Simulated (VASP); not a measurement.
# SrHgN in VASP: further runs, part 3 of 3

VASP 6.6.1.

**5. Single point, PBE**

This run uses another cell than the first one, of 39.66 Å³/atom.

INCAR

```
PREC = Accurate
ENCUT = 520
EDIFF = 1E-6
ISMEAR = 0
SIGMA = 0.1
LREAL = F
LASPH = T
NELM = 80
ALGO = Fast
ISIF = 2
LWAVE = F
LCHARG = F
GGA = PE
NBANDS = 20
```

KPOINTS

```
Automatic mesh
0
Gamma
  10 10 10
```

POSCAR

```
SrHgN
1.0
    5.2636282017      0.0000000000      0.0000000000
    0.0000000000      5.2636282017      0.0000000000
    0.0000000000      0.0000000000      4.2940435400
Sr Hg N
1 1 1
Direct
    0.5000000000      0.5000000000      0.0000000000
    0.0000000000      0.0000000000      0.0000000000
    0.5000000000      0.5000000000      0.5000000000
```

On the command line:

```
$ cat potpaw_PBE.64/Sr_sv/POTCAR potpaw_PBE.64/Hg/POTCAR potpaw_PBE.64/N/POTCAR > POTCAR
$ mpirun -np 1 vasp_std > vasp.out
```

Run time: 11 min. Hardware: 1 thread of Oxide Virtual Turin-like, shared host; peak memory 0.44 GiB.

The run converged. Its results:

| Quantity | Value |
| --- | --- |
| Free energy | -8.0063 eV |
| Pressure | 0.2 GPa |
| Band gap on the k mesh | zero (an odd number of electrons rules out a gap without spin polarisation) |

Stress tensor (GPa, compression positive):
```
-0.03  0.00  0.00
 0.00 -0.03  0.00
 0.00  0.00  0.71
```

Levels at points of the mesh, in eV from the Fermi level:
| k point | band 10 | band 11 | band 12 | band 13 | band 14 | band 15 | band 16 | band 17 | band 18 | band 19 |
| --- | --- | --- | --- | --- | --- | --- | --- | --- | --- | --- |
| (0.00, 0.00, 0.00) | -6.69 | -4.49 | -0.19 | -0.19 | 1.47 | 2.93 | 3.10 | 3.10 | 3.97 | 5.45 |
| (0.50, 0.00, 0.00) | -6.69 | -4.14 | -0.09 | -0.08 | 0.00 | 1.48 | 1.90 | 4.31 | 4.74 | 5.52 |
| (0.50, 0.50, 0.00) | -6.70 | -4.02 | -0.65 | -0.65 | 1.49 | 1.88 | 1.88 | 3.95 | 5.15 | 5.15 |
| (0.00, 0.00, 0.50) | -6.70 | -3.76 | -2.23 | -0.99 | -0.99 | 1.12 | 3.54 | 3.54 | 3.59 | 4.78 |
| (0.50, 0.00, 0.50) | -6.66 | -3.35 | -2.26 | -1.38 | -0.98 | 0.75 | 2.15 | 2.48 | 4.98 | 5.07 |
| (0.50, 0.50, 0.50) | -6.67 | -3.32 | -2.25 | -1.18 | -1.18 | 1.89 | 1.90 | 1.90 | 4.59 | 6.14 |

Caveat: spin-orbit coupling is left out, which moves the levels of the heavy elements.

**6. Relaxation of cell and atoms, PBE**

This run uses another cell than the first one, of 38.49 Å³/atom.

INCAR

```
PREC = Accurate ; ENCUT = 600
EDIFF = 1E-6 ; ISMEAR = 0
SIGMA = 0.1 ; LREAL = F
LASPH = T ; NELM = 80
ALGO = Fast ; ISIF = 3
LWAVE = F ; LCHARG = F
GGA = PE ; IBRION = 2
NSW = 100 ; EDIFFG = -0.01
```

KPOINTS

```
regular mesh
0
Gamma
  10 10 10
```

POSCAR

```
SrHgN
1.0
    5.0605602754      0.0000000000      0.0000000000
    0.0000000000      5.0605602754      0.0000000000
    0.0000000000      0.0000000000      4.5088080373
Sr Hg N
1 1 1
Direct
    0.5000000000      0.5000000000      0.0000000000
    0.0000000000      0.0000000000      0.0000000000
    0.5000000000      0.5000000000      0.5000000000
```

Potentials or basis: VASP PAW PBE potentials, release 64 (Sr_sv, Hg, N).

On the command line:

```
$ cat potpaw_PBE.64/Sr_sv/POTCAR potpaw_PBE.64/Hg/POTCAR potpaw_PBE.64/N/POTCAR > POTCAR
$ mpirun -np 1 vasp_std > vasp.out
```

It took 49 min on 1 thread of Oxide Virtual Turin-like, shared host; peak memory 0.5 GiB.

Results (log left out):

* Free energy: -8.0085 eV
* Relaxed volume: 39.62 Å³/atom
* Relaxed cell: a = 5.245 Å, b = 5.245 Å, c = 4.321 Å, α = 90.00°, β = 90.00°, γ = 90.00°
* Space group after relaxing (to 0.1 Å): P4/mmm (No. 123)
* Energy gained by relaxing: 17.6 meV/atom
* Ionic steps: 12
* Pressure after relaxing: 0.0 GPa
* Band gap on the k mesh: zero (an odd number of electrons rules out a gap without spin polarisation)

Step by step:
```
step  energy change (eV)  largest force (eV/Å)  pressure (GPa)  volume (Å³)
   1              0.0000                0.0000           -0.65       115.47
   2             -0.0409                0.0000           -0.05       112.82
   3             -0.0450                0.0000            0.37       111.63
   4             -0.0451                0.0000            0.27       111.86
   5             -0.0452                0.0000            0.29       111.79
   6             -0.0474                0.0000            0.25       112.85
   7             -0.0517                0.0000            0.13       116.04
   8             -0.0510                0.0000           -0.04       122.56
   9             -0.0527                0.0000            0.04       119.04
  10             -0.0527                0.0000            0.05       118.70
  11             -0.0526                0.0000           -0.09       119.16
  12             -0.0528                0.0000            0.01       118.87
```

Final structure:
```
CELL_PARAMETERS angstrom
5.24490 0.00000 0.00000
0.00000 5.24490 0.00000
0.00000 0.00000 4.32105
ATOMIC_POSITIONS crystal
Sr 0.50000 0.50000 0.00000
Hg 0.00000 0.00000 0.00000
N 0.50000 0.50000 0.50000
```

Levels at points of the mesh, in eV from the Fermi level:
| k point | band 9 | band 10 | band 11 | band 12 | band 13 | band 14 | band 15 | band 16 | band 17 |
| --- | --- | --- | --- | --- | --- | --- | --- | --- | --- |
| (0.00, 0.00, 0.00) | -6.67 | -6.67 | -4.46 | -0.15 | -0.15 | 1.39 | 2.94 | 3.14 | 3.14 |
| (0.50, 0.00, 0.00) | -6.68 | -6.67 | -4.11 | -0.06 | -0.05 | 0.01 | 1.41 | 1.93 | 4.26 |
| (0.50, 0.50, 0.00) | -6.68 | -6.68 | -3.99 | -0.62 | -0.62 | 1.42 | 1.91 | 1.91 | 4.01 |
| (0.00, 0.00, 0.50) | -6.72 | -6.69 | -3.77 | -2.18 | -0.93 | -0.93 | 1.16 | 3.56 | 3.58 |
| (0.50, 0.00, 0.50) | -6.72 | -6.65 | -3.35 | -2.21 | -1.33 | -0.92 | 0.73 | 2.21 | 2.47 |
| (0.50, 0.50, 0.50) | -6.74 | -6.65 | -3.32 | -2.20 | -1.12 | -1.12 | 1.90 | 1.90 | 1.94 |

Caveat: spin-orbit coupling is left out, which moves the levels of the heavy elements.

**7. The runs side by side**

```csv
task,cell,k mesh,cutoff (eV),gap on the mesh (eV),pressure (GPa),relaxed volume (Å³/atom)
single point,"a = 3.947, b = 3.974, c = 4.005 Å, 3 atoms",4 × 4 × 4,520,none,24.6,-
single point,"a = 5.051, b = 5.070, c = 4.509 Å, 3 atoms",4 × 4 × 4,520,none,0.4,-
relaxation of cell and atoms,"relaxed from a = 3.947, b = 3.974, c = 4.005 Å, 3 atoms",4 × 4 × 4,600,none,-0.1,36.94
single point,"a = 5.264, b = 5.264, c = 4.294 Å, 3 atoms",10 × 10 × 10,520,none,0.2,-
relaxation of cell and atoms,"relaxed from a = 5.061, b = 5.061, c = 4.509 Å, 3 atoms",10 × 10 × 10,600,none,0.0,39.62
```

Alike in all rows: level PBE; potentials or basis VASP PAW PBE potentials, release 64 (Sr_sv, Hg, N); no spin polarisation; smearing gaussian 0.1 eV.

Caveats: some runs use coarse meshes; spin-orbit coupling is left out, which moves the levels of the heavy elements; the volume moved by over 15 % at a fixed basis, so the end points are rough (at least some runs).

Total energies depend on the potentials used, so only differences within one code and one set of settings carry meaning.
